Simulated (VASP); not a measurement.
Write the native input for VASP 6.6.1 that does the following.

```yaml
Task: single point
Functional: PBEsol
Potentials_or_basis: VASP PAW PBE potentials, release 64 (Cr_pv, N)
Cutoff: 520 eV
k_mesh: 7 × 6 × 10
Occupations: fermi-dirac, width 0.05 eV
Spin: collinear spin, ferromagnetic start
Starting_moments: "[3.0, 3.0, 0.0, 0.0, 0.0, 0.0] μB"
Dipole_correction: no
Further_INCAR_settings: ALGO = Normal; EDIFF = 1e-07; NBANDS = 35
```

The structure of CrN2 lies in POSCAR:

```
CrN2
1.0
    3.9531311776      0.0000000000      0.0000000000
    0.0000000000      4.8728023106      0.0000000000
    0.0000000000      0.0000000000      2.8208080173
Cr N
2 4
Direct
    0.0000000000      0.0000000000      0.0000000000
    0.5000000000      0.5000000000      0.5000000000
    0.8661700000      0.5887750000      0.0000000000
    0.1338300000      0.4112250000      0.0000000000
    0.3661700000      0.9112250000      0.5000000000
    0.6338300000      0.0887750000      0.5000000000
```

One way to write it, as run:

INCAR

```
PREC     = Accurate       # precision mode
ENCUT    = 520            # plane-wave cutoff, eV
EDIFF    = 1E-7           # SCF threshold, eV
ISMEAR   = -1             # smearing method
SIGMA    = 0.05           # smearing width, eV
LREAL    = F              # projectors in reciprocal space
LASPH    = T              # aspherical terms in the spheres
NELM     = 150            # most SCF steps
ALGO     = Normal         # electronic algorithm
ISIF     = 2              # what is computed and relaxed
LWAVE    = F              # write WAVECAR
LCHARG   = F              # write CHGCAR
ISPIN    = 2              # spin polarisation
MAGMOM   = 3 3 0 0 0 0    # initial moments
LORBIT   = 11             # projections on sites
LMAXMIX  = 4              # l up to which the mixer works
GGA      = PS             # functional
NBANDS   = 35             # bands
```

KPOINTS

```
regular mesh
0
Gamma
  7 6 10
```

Potentials or basis: VASP PAW PBE potentials, release 64 (Cr_pv, N).

The run is started by

```sh
$ cat potpaw_PBE.64/Cr_pv/POTCAR potpaw_PBE.64/N/POTCAR > POTCAR
$ mpirun -np 1 vasp_std > vasp.out
```

Results of the run:

```
Pressure                                              : -18.5 GPa
Largest force                                         : 0.352 eV/Å
Net moment                                            : 4.28 μB per cell
Site moments                                          : Cr +2.25; N -0.10 μB
Valence electrons inside the program's atomic spheres : Cr 10.78; N 3.71
```

Caveat: the stress differs along the axes, from -21 to -15 GPa; the PAW data sets were made with another functional, which shifts forces and pressure a little; the run started ferromagnetic, and an antiferromagnetic order may lie lower in energy.

Run time: 6.8 min on 1 thread of AMD EPYC 7R43 64-Core Processor (Zen 3), with other jobs on the host, peak memory 0.33 GiB.
